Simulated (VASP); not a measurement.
# MgSe (Fm-3m) in VASP: notebook, part 2 of 2

VASP 6.6.1. Earlier steps stand in the parts before.

## Step 3: Single point, PBE

This run uses another cell than the first one, of 20.49 Å³/atom.

INCAR

```
SYSTEM = MgSe
  PREC = Accurate
  ENCUT = 600
  EDIFF = 1E-6
  ISMEAR = 0
  SIGMA = 0.01
  LREAL = .FALSE.
  LASPH = .TRUE.
  NELM = 120
  ALGO = Normal
  ISIF = 2
  LWAVE = .FALSE.
  LCHARG = .FALSE.
  GGA = PE
  NBANDS = 11
  GGA_COMPAT = .FALSE.
```

KPOINTS

```
regular mesh
0
G
  4 4 4
  0 0 0
```

POSCAR

```
MgSe
1.0
    0.0000000000      2.7362756103      2.7362756103
    2.7362756103      0.0000000000      2.7362756103
    2.7362756103      2.7362756103      0.0000000000
Mg Se
1 1
Direct
    0.0000000000      0.0000000000      0.0000000000
    0.5000000000      0.5000000000      0.5000000000
```

Potentials or basis: VASP PAW PBE potentials, release 64 (Mg, Se).

On the command line:

```
$ cat potpaw_PBE.64/Mg/POTCAR potpaw_PBE.64/Se/POTCAR > POTCAR
$ mpirun -np 1 vasp_std > vasp.out
```

OUTCAR:

```text
SYSTEM = MgSe
   PREC = Accurate
   ENCUT = 600
   EDIFF = 1E-6
   ISMEAR = 0
   LREAL = .FALSE.
   LASPH = .TRUE.
   NELM = 120
   ISIF = 2
   GGA = PE

 ion  position               nearest neighbor table
   1  0.000  0.000  0.000-   2 2.74   2 2.74   2 2.74   2 2.74   2 2.74   2 2.74
   2  0.500  0.500  0.500-   1 2.74   1 2.74   1 2.74   1 2.74   1 2.74   1 2.74

  LATTYP: Found a face centered cubic cell.
 ALAT       =     5.4725512206

  Lattice vectors:

 A1 = (   0.0000000000,   2.7362756103,   2.7362756103)
 A2 = (   2.7362756103,   0.0000000000,   2.7362756103)
 A3 = (   2.7362756103,   2.7362756103,   0.0000000000)

Analysis of symmetry for initial positions (statically):
=====================================================================
 Subroutine PRICEL returns:
 Original cell was already a primitive cell.

 Routine SETGRP: Setting up the symmetry group for a
 face centered cubic supercell.

 Subroutine GETGRP returns: Found 48 space group operations
 (whereof 48 operations were pure point group operations)
 out of a pool of 48 trial point group operations.

The static configuration has the point symmetry O_h .

Analysis of symmetry for dynamics (positions and initial velocities):
=====================================================================
 Subroutine PRICEL returns:
 Original cell was already a primitive cell.

 Routine SETGRP: Setting up the symmetry group for a
 face centered cubic supercell.

 Subroutine GETGRP returns: Found 48 space group operations
 (whereof 48 operations were pure point group operations)
 out of a pool of 48 trial point group operations.

The dynamic configuration has the point symmetry O_h .

 Subroutine INISYM returns: Found 48 space group operations
 (whereof 48 operations are pure point group operations),
 and found     1 'primitive' translations

----------------------------------------------------------------------------------------

                                     Primitive cell

  volume of cell :      40.9741

  direct lattice vectors                    reciprocal lattice vectors
     0.000000000  2.736275610  2.736275610    -0.182730131  0.182730131  0.182730131
     2.736275610  0.000000000  2.736275610     0.182730131 -0.182730131  0.182730131
     2.736275610  2.736275610  0.000000000     0.182730131  0.182730131 -0.182730131

  length of vectors
     3.869678078  3.869678078  3.869678078     0.316497871  0.316497871  0.316497871

  position of ions in fractional coordinates (direct lattice)
     0.000000000  0.000000000  0.000000000
     0.500000000  0.500000000  0.500000000

  ion indices of the primitive-cell ions
   primitive index   ion index
                 1           1
                 2           2

----------------------------------------------------------------------------------------

 KPOINTS: regular mesh

Automatic generation of k-mesh.
 Grid dimensions read from file:
 generate k-points for:    4    4    4

 Generating k-lattice:

  Cartesian coordinates                     Fractional coordinates (reciprocal lattice)
    -0.045682533  0.045682533  0.045682533     0.250000000  0.000000000  0.000000000
     0.045682533 -0.045682533  0.045682533     0.000000000  0.250000000  0.000000000
     0.045682533  0.045682533 -0.045682533     0.000000000  0.000000000  0.250000000

  Length of vectors
     0.079124468  0.079124468  0.079124468

  Shift w.r.t. Gamma in fractional coordinates (k-lattice)
     0.000000000  0.000000000  0.000000000

 Subroutine IBZKPT returns following result:
 ===========================================

 Found      8 irreducible k-points:

 Following reciprocal coordinates:
            Coordinates               Weight
  0.000000  0.000000  0.000000      1.000000
  0.250000  0.000000  0.000000      8.000000
  0.500000  0.000000  0.000000      4.000000
  0.250000  0.250000  0.000000      6.000000
  0.500000  0.250000  0.000000     24.000000
 -0.250000  0.250000  0.000000     12.000000
  0.500000  0.500000  0.000000      3.000000
 -0.250000  0.500000  0.250000      6.000000
   k-points           NKPTS =      8   k-points in BZ     NKDIM =      8   number of bands    NBANDS=     11
   number of dos      NEDOS =    301   number of ions     NIONS =      2
   total plane-waves  NPLWV =  32768
   dimension x,y,z NGX =    32 NGY =   32 NGZ =   32
   dimension x,y,z NGXF=    64 NGYF=   64 NGZF=   64
   ions per type =               1   1
   NGX,Y,Z   is equivalent  to a cutoff of  13.75, 13.75, 13.75 a.u.
   NGXF,Y,Z  is equivalent  to a cutoff of  27.50, 27.50, 27.50 a.u.
 SYSTEM =  MgSe
   PREC   = accura    normal or accurate (medium, high low for compatibility)
   ISTART =      0    job   : 0-new  1-cont  2-samecut
   ICHARG =      2    charge: 1-file 2-atom 10-const
   ISPIN  =      1    spin polarized calculation?
   LNONCOLLINEAR =      F non collinear calculations
   LSORBIT =      F    spin-orbit coupling
   LASPH  =      T    aspherical Exc in radial PAW
   ENCUT  =  600.0 eV  44.10 Ry    6.64 a.u.   7.73  7.73  7.73*2*pi/ulx,y,z
   NELM   =    120;   NELMIN=  2; NELMDL= -5     # of ELM steps
   EDIFF  = 0.1E-05   stopping-criterion for ELM
   LREAL  =      F    real-space projection
   EDIFFG = 0.1E-04   stopping-criterion for IOM
   NSW    =      0    number of steps for IOM
   IBRION =     -1    ionic relax: 0-MD 1-quasi-New 2-CG
   NFREE  =      0    steps in history (QN), initial steepest desc. (CG)
   ISIF   =      2    stress and relaxation
   ISYM   =      2    0-nonsym 1-usesym 2-fastsym
   POTIM  = 0.5000    time-step for ionic-motion
   TEBEG  =    0.0;   TEEND  =   0.0 temperature during run
   PSTRESS=    0.0 pullay stress
   NELECT =       8.0000    total number of electrons
   NUPDOWN=      -1.0000    fix difference up-down
   EMIN   =  10.00;   EMAX   =-10.00  energy-range for DOS
   EFERMI =   0.00;   METHOD = LEGACY
   ISMEAR =     0;   SIGMA  =   0.01  broadening in eV -4-tet -1-fermi 0-gaus
   EFERMI_NEDOS =   21; number of points for ismear=-14 and -15
   IALGO  =     38    algorithm
   IMIX   =      4    mixing-type and parameters
     AMIX     =   0.40;   BMIX     =  1.00
     AMIX_MAG =   1.60;   BMIX_MAG =  1.00
  volume/ion in A,a.u.               =      20.49       138.25
  Fermi-wavevector in a.u.,A,eV,Ry     =   0.949733  1.794736 12.272364  0.901993
  Thomas-Fermi vector in A             =   2.078044
   LORBIT       =      0    0 simple, 1 ext, 2 COOP (PROOUT), +10 PAW based schemes
   GGA     = PE    functional components
   LHFCALC =     F    Hartree Fock is set to
   AEXX    =    0.0000 exact exchange contribution
   IVDW    =     0    specifies the selected vdW correction
   LEPSILON=     F    determine dielectric tensor
   LRPA    =     F    only Hartree local field effects (RPA)
 non-spin polarized calculation
 Gauss-broadening in eV      SIGMA  =   0.01
  energy-cutoff  :      600.00
  volume of cell :       40.97
 maximum number of plane-waves:      1384
 NGX is ok and might be reduce to    32

 number of electron       8.0000000 magnetization

 Free energy of the ion-electron system (eV)
  ---------------------------------------------------
  ext. energy  EPLUGINS =         0.00000000
  ---------------------------------------------------
  free energy    TOTEN  =        -7.41867010 eV

  energy without entropy =       -7.41867010  energy(sigma->0) =       -7.41867010

 E-fermi :   3.2143     XC(G=0):  -9.4309

 val. band max:        3.1630432271   @ k =   0.0000   0.0000   0.0000
 cond. band min:       4.9123159767   @ k =   0.5000   0.5000   0.0000
 fundamental gap:      1.7492727496
 Fermi energy:         3.2142833254

 k-point     1 :       0.0000    0.0000    0.0000
  band No.  band energies     occupation
      1      -9.7129      2.00000
      2       3.1630      2.00000
      3       3.1630      2.00000
      4       3.1630      2.00000
      5       5.6663      0.00000
      6      10.5553      0.00000
      7      10.5553      0.00000
      8      10.5553      0.00000
      9      13.0879      0.00000
     10      13.0879      0.00000
     11      14.1081      0.00000
[... 85 lines left out ...]
 k-point     8 :      -0.2500    0.5000    0.2500
  band No.  band energies     occupation
      1      -8.2639      2.00000
      2      -0.1160      2.00000
      3      -0.1160      2.00000
      4       0.6300      2.00000
      5       7.6348      0.00000
      6      10.0726      0.00000
      7      10.7019      0.00000
      8      10.7019      0.00000
      9      16.1566      0.00000
     10      16.1566      0.00000
     11      17.8260      0.00000

------------------------ aborting loop because EDIFF is reached ----------------------------------------

  FORCE on cell =-STRESS in cart. coord.  units (eV):
  Direction    XX          YY          ZZ          XY          YZ          ZX
  --------------------------------------------------------------------------------------
  -------------------------------------------------------------------------------------
  Total        0.3895731      0.3895731      0.3895731     -0.0000000     -0.0000000      0.0000000
  in kB       15.2331608     15.2331608     15.2331608     -0.0000000     -0.0000000      0.0000000
  external PRESSURE =      15.2331608 kB  Pullay stress =       0.0000000 kB

 VOLUME and BASIS-vectors are now :
 -----------------------------------------------------------------------------
  energy-cutoff  :      600.00
  volume of cell :       40.97
      direct lattice vectors                 reciprocal lattice vectors
     0.000000000  2.736275610  2.736275610    -0.182730131  0.182730131  0.182730131
     2.736275610  0.000000000  2.736275610     0.182730131 -0.182730131  0.182730131
     2.736275610  2.736275610  0.000000000     0.182730131  0.182730131 -0.182730131

 POSITION                                       TOTAL-FORCE (eV/Angst)
 -----------------------------------------------------------------------------------
      0.00000      0.00000      0.00000        -0.000000      0.000000      0.000000
      2.73628      2.73628      2.73628         0.000000      0.000000      0.000000
 -----------------------------------------------------------------------------------
    total drift:                               -0.000000     -0.000000      0.000000

  FREE ENERGIE OF THE ION-ELECTRON SYSTEM (eV)
  ---------------------------------------------------
  free  energy   TOTEN  =        -7.4186700993 eV

  energy  without entropy=       -7.4186700993  energy(sigma->0) =       -7.41867010
```

Run time: 13 s. Hardware: 1 thread of Intel Xeon 8259CL, shared host; peak memory 0.17 GiB.

Results:

```yaml
Free_energy: -7.4187 eV
Pressure: 1.5 GPa
Band_gap_on_the_k_mesh: 1.75 eV (least direct gap 2.50 eV)
```

Caveat: the k points lie up to 0.50 Å⁻¹ apart. PBE gaps usually lie below the measured ones, often by a third to a half.
